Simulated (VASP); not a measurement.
**Ba8Ti8O23 (a cell with a defect): single point with PBE**

The system is Ba8Ti8O23 (a cell with a defect).

```
Ba Ti O
1.0
    -8.03850    0.00000    0.00000
     0.00000    8.03850    0.00000
     0.00000    0.00000   -8.03850
Ba Ti O
8 8 23
Direct
  0.24619 0.25216 0.24284
  0.24619 0.25215 0.75716
  0.24421 0.74855 0.24446
  0.24421 0.74855 0.75554
  0.75622 0.24684 0.24312
  0.75622 0.24684 0.75688
  0.75644 0.75238 0.24424
  0.75644 0.75238 0.75576
  0.99044 0.50678 0.00000
  0.98479 0.50342 0.50000
  0.01127 0.00601 0.00000
  0.01364 0.01294 0.50000
  0.49370 0.48810 0.00000
  0.49984 0.52080 0.50000
  0.50826 0.99236 0.00000
  0.50405 0.97746 0.50000
  0.28187 0.46189 0.50000
  0.26131 0.50287 0.00000
  0.24866 0.00763 0.50000
  0.24274 0.99862 0.00000
  0.75154 0.48490 0.50000
  0.75965 0.50169 0.00000
  0.73171 0.00829 0.50000
  0.74059 0.00082 0.00000
  0.50115 0.25814 0.00000
  0.49376 0.74949 0.50000
  0.50027 0.76188 0.00000
  0.99853 0.24081 0.50000
  0.99992 0.24355 0.00000
  0.00345 0.73439 0.50000
  0.00023 0.74425 0.00000
  0.51146 0.49709 0.25510
  0.51146 0.49709 0.74490
  0.49338 0.01308 0.25852
  0.49338 0.01308 0.74148
  0.00506 0.49536 0.25166
  0.00506 0.49536 0.74833
  0.99719 0.99518 0.25134
  0.99719 0.99518 0.74866
```

```
Program             : VASP 6.6.1
Task                : single point
Functional          : PBE
Potentials or basis : VASP PAW PBE potentials, release 64 (Ba_sv, Ti_sv, O)
Cutoff              : 520 eV
k mesh              : 2 × 2 × 2, shifted
Occupations         : gaussian, width 0.02 eV
Spin                : no spin polarisation
```

| Item | Value |
| --- | --- |
| Largest force | 0.475 eV/Å |

Forces on the atoms (eV/Å):
```
Ba  -0.026 -0.023 -0.037
Ba  -0.026 -0.023  0.037
Ba  -0.063 -0.017 -0.057
Ba  -0.063 -0.017  0.057
Ba   0.020  0.008 -0.049
Ba   0.020  0.008  0.049
Ba   0.045 -0.027 -0.061
Ba   0.045 -0.027  0.061
Ti  -0.090 -0.027  0.000
Ti  -0.131 -0.066  0.000
Ti   0.064 -0.052  0.000
Ti   0.091 -0.107  0.000
Ti  -0.079  0.068  0.000
Ti  -0.026 -0.027  0.000
Ti   0.064  0.054  0.000
Ti   0.048  0.051  0.000
O    0.307  0.363  0.000
O    0.062 -0.022  0.000
O   -0.088  0.006  0.000
O   -0.077 -0.007  0.000
O    0.060  0.033  0.000
O    0.093 -0.016  0.000
O   -0.090  0.001  0.000
O   -0.086 -0.015  0.000
O   -0.002 -0.090  0.000
O   -0.076 -0.012  0.000
O   -0.002 -0.105  0.000
O   -0.011  0.079  0.000
O   -0.020  0.036  0.000
O    0.013  0.100  0.000
O   -0.009  0.032  0.000
O    0.050 -0.078 -0.032
O    0.050 -0.078  0.032
O   -0.028 -0.027  0.005
O   -0.028 -0.027 -0.005
O    0.034  0.015  0.018
O    0.034  0.015 -0.018
O   -0.039  0.009  0.002
O   -0.039  0.009 -0.002
```

Levels at points of the mesh, in eV from the Fermi level:
```
           k point  band 153  band 154  band 155  band 156  band 157  band 158  band 159  band 160
(0.25, 0.25, 0.25)     -0.43     -0.35     -0.27     -0.25      2.29      2.32      2.49      2.51
```

Run time: 3.7 min on 4 MPI ranks on Oxide Virtual Turin-like Processor, with other jobs on the host, peak memory 0.36 GiB a rank.

Caveat: the cell carries a net charge on a neutralising background, which shifts energy and pressure; the cell is charged against a uniform background, so pressure and absolute levels hang on convention; spin-orbit coupling is left out, which moves the levels of the heavy elements.
